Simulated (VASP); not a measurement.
Write the native input for VASP 6.6.1 that does the following.

* Task: single point
* Functional: r2SCAN
* Potentials or basis: VASP PAW PBE potentials, release 64 (Cr_pv)
* Cutoff: 520 eV
* k mesh: 15 × 15 × 15
* Occupations: gaussian, width 1 eV
* Spin: no spin polarisation
* Dipole correction: no
* Further INCAR settings: ALGO = Normal; EDIFF = 1e-07; NBANDS = 12

Cr:

```
Cr
1.0
    -1.41496    1.41496    1.41496
     1.41496   -1.41496    1.41496
     1.41496    1.41496   -1.41496
Cr
1
Direct
  0.00000 0.00000 0.00000
```

These files were run (other wordings do the same):

POSCAR

```
Cr
1.0
   -1.4149597590      1.4149597590      1.4149597590
    1.4149597590     -1.4149597590      1.4149597590
    1.4149597590      1.4149597590     -1.4149597590
Cr
1
Direct
    0.0000000000      0.0000000000      0.0000000000
```

INCAR.step1

```
SYSTEM = Cr
ALGO = Normal
EDIFF = 1E-4
ENCUT = 520
GGA = PE
ISMEAR = 0
LASPH = .TRUE.
LCHARG = .FALSE.
LREAL = .FALSE.
LWAVE = .TRUE.
NBANDS = 12
NELM = 80
PREC = Accurate
SIGMA = 1.0
```

INCAR.step2

```
SYSTEM = Cr
ALGO = Normal
EDIFF = 1E-7
ENCUT = 520
ISIF = 2
ISMEAR = 0
ISTART = 1
LASPH = .TRUE.
LCHARG = .TRUE.
LELF = .TRUE.
LMIXTAU = .TRUE.
LREAL = .FALSE.
LVHAR = .TRUE.
LWAVE = .FALSE.
METAGGA = R2SCAN
NBANDS = 12
NELM = 80
PREC = Accurate
SIGMA = 1.0
```

KPOINTS

```
k-points
0
G
  15 15 15
  0 0 0
```

Potentials or basis: VASP PAW PBE potentials, release 64 (Cr_pv).

Command:

```sh
$ cat potpaw_PBE.64/Cr_pv/POTCAR > POTCAR
$ cp INCAR.step1 INCAR
$ mpirun -np 1 vasp_std > vasp.out
$ cp INCAR.step2 INCAR
$ mpirun -np 1 vasp_std > vasp.out
```

It gave:

```
Pressure               : 4.1 GPa
Band gap on the k mesh : zero (band 6 reaches 13.71 eV, above the bottom of band 7 at 10.28 eV)
```

Caveat: the PAW data sets were made with another functional, which shifts forces and pressure a little; the run has no spin polarisation.

Run time: 40 s on 1 thread of Intel Xeon 6975P-C, with other jobs on the host, peak memory 0.13 GiB.
